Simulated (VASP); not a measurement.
# PbSeS: single point with PBE+D3(BJ)

PbSeS, a slab with vacuum:

```
Pb S Se
1.0
     3.51350    0.00000    0.00000
    -1.75675    3.04278    0.00000
     0.00000    0.00000   22.98001
Pb S Se
1 1 1
Cartesian
  0.0000 0.0000 11.4900
  0.0000 2.0285 12.9800
  1.7568 1.0143 10.0000
```

| Quantity | Value |
| --- | --- |
| Program | VASP 6.6.1 |
| Task | single point |
| Functional | PBE |
| Dispersion | D3(BJ) |
| Potentials or basis | VASP PAW PBE potentials, release 64 (Pb_d, S, Se) |
| Cutoff | 400 eV |
| k mesh | 12 × 12 × 1 |
| Occupations | gaussian, width 0.05 eV |
| Spin | no spin polarisation |

| Quantity | Value |
| --- | --- |
| Largest force | 4.586 eV/Å |
| Band gap on the k mesh | 0.50 eV (least direct gap 0.97 eV) |
| Dispersion energy per atom | -0.296 eV |

Forces in eV/Å, atoms in the order of the input:
```
Pb   0.000  0.000  2.216
S    0.000  0.000  2.370
Se   0.000  0.000 -4.586
```

Levels at points of the mesh, in eV from the valence-band top:
```
           k point  band 10  band 11  band 12  band 13  band 14  band 15  band 16  band 17
(0.00, 0.00, 0.00)    -0.99    -0.99     0.00     0.00     1.99     3.49     5.02     5.41
(0.50, 0.00, 0.00)    -3.21    -3.11    -1.11    -0.47     0.50     4.07     5.45     5.79
```

Wall time 95 s on 1 thread of Intel Xeon 8259CL, with other jobs on the host, peak memory 0.3 GiB.

Caveat: spin-orbit coupling is left out, which moves the levels of the heavy elements.
